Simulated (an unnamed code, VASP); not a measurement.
**One calculation of RbCl, two programs**

```
Rb Cl
1.0
     0.00000    3.35225    3.35225
     3.35225    0.00000    3.35225
     3.35225    3.35225    0.00000
Rb Cl
1 1
Direct
  0.00000 0.00000 0.00000
  0.50000 0.50000 0.50000
```

Change from the starting cell: volume scaled by 1.04.

Alike in both runs: task single point; functional PBEsol; k mesh 8 × 8 × 8; occupations fermi-dirac, width 0.02 eV; no spin polarisation.

```csv
,VASP,unnamed code
version,VASP 6.6.1,unnamed code
potentials or method,"VASP PAW PBE potentials, release 64 (Rb_sv, Cl), cutoff 500 eV","all-electron LAPW, scalar-relativistic"
```

```csv
,VASP,unnamed code,unnamed code less VASP
gap on the k mesh at the Fermi level (eV),4.69,4.69,+0.003
pressure (GPa),-1.0,-1.0,0.00
```

VASP's potentials were made for PBE, not for PBEsol. The unnamed code ran all-electron here, and VASP with PAW potentials.

Cost of the runs:

|  | VASP | unnamed code |
| --- | --- | --- |
| wall time | not given | 2.6 s |
| run on | 1 core | 1 thread |
| processor | Intel Xeon 8259CL | Intel Xeon Platinum 8581C (Emerald Rapids) |
| launch command | `mpirun -np 1 vasp_std > vasp.out` | `dft run input.yaml --threads 1 --pin off --max-ram 2048MiB --backend cpu --events-out ev --progress --plain --runs-dir out` |

Each run was timed once on a shared host, so it is rough. A run may also have computed things that aren't shown. The unnamed code was a development build.
